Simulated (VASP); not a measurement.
# AcSb (Pm-3m) in VASP: further runs, part 2 of 2

VASP 6.6.1. The steps go on from the part before.

## 3. Single point, PBE (38.11 Å³/atom)

This run uses another cell than the first one, of 38.11 Å³/atom.

INCAR

```
SYSTEM = AcSb
PREC = Accurate
ENCUT = 500
EDIFF = 1E-6
ISMEAR = 0
SIGMA = 0.05
LREAL = .FALSE.
LASPH = .TRUE.
NELM = 200
ALGO = Normal
ISIF = 2
LWAVE = .FALSE.
LCHARG = .FALSE.
GGA = PE
NBANDS = 15
GGA_COMPAT = .FALSE.
LMAXMIX = 6
```

KPOINTS

```
regular mesh
0
G
  4 4 4
  0 0 0
```

POSCAR

```
AcSb
1.0
    4.2398699063      0.0000000000      0.0000000000
    0.0000000000      4.2398699063      0.0000000000
    0.0000000000      0.0000000000      4.2398699063
Ac Sb
1 1
Direct
    0.0000000000      0.0000000000      0.0000000000
    0.5000000000      0.5000000000      0.5000000000
```

Potentials or basis: VASP PAW PBE potentials, release 64 (Ac, Sb).

Started as:

```sh
cat potpaw_PBE.64/Ac/POTCAR potpaw_PBE.64/Sb/POTCAR > POTCAR
mpirun -np 1 vasp_std > vasp.out
```

OUTCAR:

```text
SYSTEM = AcSb
   PREC = Accurate
   ENCUT = 500
   EDIFF = 1E-6
   ISMEAR = 0
   LREAL = .FALSE.
   LASPH = .TRUE.
   NELM = 200
   ISIF = 2
   GGA = PE

 ion  position               nearest neighbor table
   1  0.000  0.000  0.000-   2 3.67   2 3.67   2 3.67   2 3.67   2 3.67   2 3.67   2 3.67   2 3.67

   2  0.500  0.500  0.500-   1 3.67   1 3.67   1 3.67   1 3.67   1 3.67   1 3.67   1 3.67   1 3.67

  LATTYP: Found a simple cubic cell.
 ALAT       =     4.2398699063

  Lattice vectors:

 A1 = (   4.2398699063,   0.0000000000,   0.0000000000)
 A2 = (   0.0000000000,   4.2398699063,   0.0000000000)
 A3 = (   0.0000000000,   0.0000000000,   4.2398699063)

Analysis of symmetry for initial positions (statically):
=====================================================================
 Subroutine PRICEL returns:
 Original cell was already a primitive cell.

 Routine SETGRP: Setting up the symmetry group for a
 simple cubic supercell.

 Subroutine GETGRP returns: Found 48 space group operations
 (whereof 48 operations were pure point group operations)
 out of a pool of 48 trial point group operations.

The static configuration has the point symmetry O_h .

[... 160 lines left out ...]
      6       5.7853      2.00000
      7       5.7853      2.00000
      8       6.3452      0.00000
      9       6.3452      0.00000
     10       6.3452      0.00000
     11       7.8113      0.00000
     12       9.9318      0.00000
     13       9.9318      0.00000
     14       9.9318      0.00000
[... 149 lines left out ...]
      2      -9.5221      2.00000
      3      -9.5221      2.00000
      4      -9.5221      2.00000
      5      -1.3808      2.00000
      6       3.1409      2.00000
      7       3.1409      2.00000
      8       3.1409      2.00000
      9       9.7159      0.00000
     10       9.7159      0.00000
     11       9.7159      0.00000
     12      11.2608      0.00000
     13      11.2608      0.00000
     14      11.2608      0.00000
     15      11.2865      0.00000

------------------------ aborting loop because EDIFF is reached ----------------------------------------

  FORCE on cell =-STRESS in cart. coord.  units (eV):
  Direction    XX          YY          ZZ          XY          YZ          ZX
  --------------------------------------------------------------------------------------
  -------------------------------------------------------------------------------------
  Total       -2.0374604     -2.0374604     -2.0374604     -0.0000000     -0.0000000      0.0000000
  in kB      -42.8294169    -42.8294169    -42.8294169     -0.0000000     -0.0000000      0.0000000
  external PRESSURE =     -42.8294169 kB  Pullay stress =       0.0000000 kB

 VOLUME and BASIS-vectors are now :
 -----------------------------------------------------------------------------
  energy-cutoff  :      500.00
  volume of cell :       76.22
      direct lattice vectors                 reciprocal lattice vectors
     4.239869906  0.000000000  0.000000000     0.235856293  0.000000000  0.000000000
     0.000000000  4.239869906  0.000000000     0.000000000  0.235856293  0.000000000
     0.000000000  0.000000000  4.239869906     0.000000000  0.000000000  0.235856293

 POSITION                                       TOTAL-FORCE (eV/Angst)
 -----------------------------------------------------------------------------------
      0.00000      0.00000      0.00000         0.000000      0.000000      0.000000
      2.11993      2.11993      2.11993         0.000000      0.000000      0.000000
 -----------------------------------------------------------------------------------
    total drift:                                0.000000      0.000000     -0.000000

  FREE ENERGIE OF THE ION-ELECTRON SYSTEM (eV)
  ---------------------------------------------------
  free  energy   TOTEN  =        -9.9747601166 eV

  energy  without entropy=       -9.9710560417  energy(sigma->0) =       -9.97290808
```

OSZICAR:

```text
N       E                     dE             d eps       ncg     rms          rms(c)
DAV:   1     0.122448268621E+03    0.12245E+03   -0.56925E+03   300   0.889E+02
DAV:   2     0.406127122107E+00   -0.12204E+03   -0.11660E+03   356   0.214E+02
DAV:   3    -0.944761882799E+01   -0.98537E+01   -0.96389E+01   426   0.658E+01
DAV:   4    -0.102236648439E+02   -0.77605E+00   -0.77336E+00   572   0.186E+01
DAV:   5    -0.102292148242E+02   -0.55500E-02   -0.55492E-02   412   0.131E+00    0.965E+00
DAV:   6    -0.999013238474E+01    0.23908E+00   -0.45334E-01   412   0.267E+00    0.639E+00
DAV:   7    -0.998400181276E+01    0.61306E-02   -0.33490E-01   484   0.267E+00    0.159E+00
DAV:   8    -0.998895355681E+01   -0.49517E-02   -0.16577E-01   413   0.156E+00    0.510E-01
DAV:   9    -0.997446105627E+01    0.14493E-01   -0.39635E-02   414   0.922E-01    0.144E-01
DAV:  10    -0.997473439796E+01   -0.27334E-03   -0.47714E-03   467   0.313E-01    0.985E-02
DAV:  11    -0.997477006218E+01   -0.35664E-04   -0.84886E-04   386   0.121E-01    0.491E-02
DAV:  12    -0.997476845069E+01    0.16115E-05   -0.75631E-05   453   0.551E-02    0.411E-02
DAV:  13    -0.997476422933E+01    0.42214E-05   -0.11396E-05   455   0.192E-02    0.200E-02
DAV:  14    -0.997476352385E+01    0.70548E-06   -0.59806E-05   459   0.301E-02    0.884E-03
DAV:  15    -0.997476002514E+01    0.34987E-05   -0.11932E-05   413   0.171E-02    0.342E-03
DAV:  16    -0.997476011657E+01   -0.91435E-07   -0.91877E-07   336   0.632E-03
   1 F= -.99747601E+01 E0= -.99729081E+01  d E =-.370407E-02
```

It took 13 s on 1 thread of Intel Xeon Platinum 8375C at 2.90GHz (Ice Lake), shared host; peak memory 0.19 GiB.

What came out:

```
Free energy            : -9.9748 eV
Pressure               : -4.3 GPa
Band gap on the k mesh : zero (bands 8 and 9 overlap by 0.28 eV)
```

Levels at points of the mesh, in eV from the Fermi level:
```csv
k point,band 6,band 7,band 8,band 9,band 10,band 11
"(0.00, 0.00, 0.00)",-0.26,-0.26,0.30,0.30,0.30,1.76
"(0.50, 0.00, 0.00)",-3.81,-0.51,-0.51,0.42,2.90,3.81
"(0.50, 0.50, 0.00)",-1.69,-1.69,-0.37,0.73,2.12,2.12
"(0.50, 0.50, 0.50)",-2.91,-2.91,-2.91,3.67,3.67,3.67
```

Caveat: the k points lie up to 0.37 Å⁻¹ apart; spin-orbit coupling is left out, which moves the levels of the heavy elements.

## 4. Single point, PBE (32.48 Å³/atom)

This run uses another cell than the first one, of 32.48 Å³/atom.

INCAR

```
PREC     = Accurate       # precision mode
ENCUT    = 500            # plane-wave cutoff, eV
EDIFF    = 1E-6           # SCF threshold, eV
ISMEAR   = 0              # smearing method
SIGMA    = 0.05           # smearing width, eV
LREAL    = False          # projectors in reciprocal space
LASPH    = True           # aspherical terms in the spheres
NELM     = 200            # most SCF steps
ALGO     = Normal         # electronic algorithm
ISIF     = 2              # what is computed and relaxed
LWAVE    = False          # write WAVECAR
LCHARG   = False          # write CHGCAR
GGA      = PE             # functional
NBANDS   = 15             # bands
GGA_COMPAT= False        
LMAXMIX  = 6              # l up to which the mixer works
```

KPOINTS

```
regular mesh
0
Gamma
  8 8 8
```

POSCAR

```
AcSb
1.0
    4.0200523749      0.0000000000      0.0000000000
    0.0000000000      4.0200523749      0.0000000000
    0.0000000000      0.0000000000      4.0200523749
Ac Sb
1 1
Direct
    0.0000000000      0.0000000000      0.0000000000
    0.5000000000      0.5000000000      0.5000000000
```

Started as:

```sh
cat potpaw_PBE.64/Ac/POTCAR potpaw_PBE.64/Sb/POTCAR > POTCAR
mpirun -np 1 vasp_std > vasp.out
```

Run time: 24 s. Hardware: 1 thread of Intel Xeon Platinum 8375C at 2.90GHz (Ice Lake), shared host; peak memory 0.2 GiB.

The run converged. Its results:

| Quantity | Value |
| --- | --- |
| Free energy | -10.0806 eV |
| Pressure | 3.2 GPa |
| Band gap on the k mesh | zero (bands 8 and 9 overlap by 0.58 eV) |

Levels at points of the mesh, in eV from the Fermi level:
```csv
k point,band 6,band 7,band 8,band 9,band 10,band 11
"(0.00, 0.00, 0.00)",-0.74,-0.74,0.26,0.26,0.26,2.86
"(0.50, 0.00, 0.00)",-4.50,-0.83,-0.83,0.10,2.57,3.97
"(0.50, 0.50, 0.00)",-1.94,-1.94,-0.59,0.60,2.11,2.11
"(0.50, 0.50, 0.50)",-3.70,-3.70,-3.70,4.06,4.06,4.06
```

Caveat: the cell stands under pressure; spin-orbit coupling is left out, which moves the levels of the heavy elements.

## 5. Single point, PBE (33.00 Å³/atom)

This run uses another cell than the first one, of 33.00 Å³/atom.

INCAR

```
SYSTEM = AcSb
  ALGO = Normal
  EDIFF = 1E-6
  ENCUT = 500
  GGA = PE
  GGA_COMPAT = .False.
  ISIF = 2
  ISMEAR = 0
  LASPH = .True.
  LCHARG = .True.
  LELF = .True.
  LMAXMIX = 6
  LREAL = .False.
  LVHAR = .True.
  LWAVE = .False.
  NBANDS = 15
  NELM = 200
  PREC = Accurate
  SIGMA = 0.05
```

KPOINTS

```
k-points
0
Gamma
  8 8 8
  0 0 0
```

POSCAR

```
AcSb
1.0
    4.0412109350      0.0000000000      0.0000000000
    0.0000000000      4.0412109350      0.0000000000
    0.0000000000      0.0000000000      4.0412109350
Ac Sb
1 1
Direct
    0.0000000000      0.0000000000      0.0000000000
    0.5000000000      0.5000000000      0.5000000000
```

Started as:

```sh
cat potpaw_PBE.64/Ac/POTCAR potpaw_PBE.64/Sb/POTCAR > POTCAR
mpirun -np 1 vasp_std > vasp.out
```

Wall time 26 s (1 thread of Intel Xeon Platinum 8375C at 2.90GHz (Ice Lake), shared host); peak memory 0.2 GiB.

It converged, with:

* Free energy: -10.0983 eV
* Pressure: 2.2 GPa
* Band gap on the k mesh: zero (bands 8 and 9 overlap by 0.56 eV)

Levels at points of the mesh, in eV from the Fermi level:
| k point | band 6 | band 7 | band 8 | band 9 | band 10 | band 11 |
| --- | --- | --- | --- | --- | --- | --- |
| (0.00, 0.00, 0.00) | -0.70 | -0.70 | 0.24 | 0.24 | 0.24 | 2.72 |
| (0.50, 0.00, 0.00) | -4.44 | -0.81 | -0.81 | 0.12 | 2.59 | 3.95 |
| (0.50, 0.50, 0.00) | -1.93 | -1.93 | -0.58 | 0.60 | 2.10 | 2.10 |
| (0.50, 0.50, 0.50) | -3.63 | -3.63 | -3.63 | 4.00 | 4.00 | 4.00 |

Caveat: spin-orbit coupling is left out, which moves the levels of the heavy elements.

## 6. Single point, PBE (33.69 Å³/atom)

This run uses another cell than the first one, of 33.69 Å³/atom.

INCAR

```
  PREC = Accurate
  ENCUT = 500
  EDIFF = 1E-6
  ISMEAR = 0
  SIGMA = 0.05
  LREAL = False
  LASPH = True
  NELM = 200
  ALGO = Normal
  ISIF = 2
  LWAVE = False
  LCHARG = False
  GGA = PE
  NBANDS = 15
  GGA_COMPAT = False
  LMAXMIX = 6
```

KPOINTS

```
regular mesh
0
Gamma
  8 8 8
```

POSCAR

```
AcSb
1.0
    4.0690822360      0.0000000000      0.0000000000
    0.0000000000      4.0690822360      0.0000000000
    0.0000000000      0.0000000000      4.0690822360
Ac Sb
1 1
Direct
    0.0000000000      0.0000000000      0.0000000000
    0.5000000000      0.5000000000      0.5000000000
```

Potentials or basis: VASP PAW PBE potentials, release 64 (Ac, Sb).

Started as:

```sh
cat potpaw_PBE.64/Ac/POTCAR potpaw_PBE.64/Sb/POTCAR > POTCAR
mpirun -np 1 vasp_std > vasp.out
```

Wall time 31 s (1 thread of Intel Xeon Platinum 8375C at 2.90GHz (Ice Lake), shared host); peak memory 0.2 GiB.

It converged, with:

| Property | Result |
| --- | --- |
| Free energy | -10.1125 eV |
| Pressure | 1.1 GPa |
| Band gap on the k mesh | zero (bands 8 and 9 overlap by 0.54 eV) |

Levels at points of the mesh, in eV from the Fermi level:
| k point | band 6 | band 7 | band 8 | band 9 | band 10 | band 11 |
| --- | --- | --- | --- | --- | --- | --- |
| (0.00, 0.00, 0.00) | -0.66 | -0.66 | 0.23 | 0.23 | 0.23 | 2.54 |
| (0.50, 0.00, 0.00) | -4.37 | -0.79 | -0.79 | 0.14 | 2.62 | 3.90 |
| (0.50, 0.50, 0.00) | -1.92 | -1.92 | -0.58 | 0.60 | 2.08 | 2.08 |
| (0.50, 0.50, 0.50) | -3.55 | -3.55 | -3.55 | 3.93 | 3.93 | 3.93 |

Caveat: spin-orbit coupling is left out, which moves the levels of the heavy elements.

## 7. Overview

| cell | k mesh | gap on the mesh (eV) | pressure (GPa) |
| --- | --- | --- | --- |
| a = 4.291 Å, 2 atoms | 4 × 4 × 4 | none | -5.4 |
| a = 4.240 Å, 2 atoms | 4 × 4 × 4 | none | -4.3 |
| a = 4.020 Å, 2 atoms | 8 × 8 × 8 | none | 3.2 |
| a = 4.041 Å, 2 atoms | 8 × 8 × 8 | none | 2.2 |
| a = 4.069 Å, 2 atoms | 8 × 8 × 8 | none | 1.1 |

Alike in all rows: task single point; level PBE; potentials or basis VASP PAW PBE potentials, release 64 (Ac, Sb); no spin polarisation; cutoff (eV) 500; smearing gaussian 0.05 eV.

Caveats: some runs use coarse meshes; spin-orbit coupling is left out, which moves the levels of the heavy elements; the cell stands under pressure (at least some runs).

Total energies depend on the potentials used, so only differences within one code and one set of settings carry meaning.
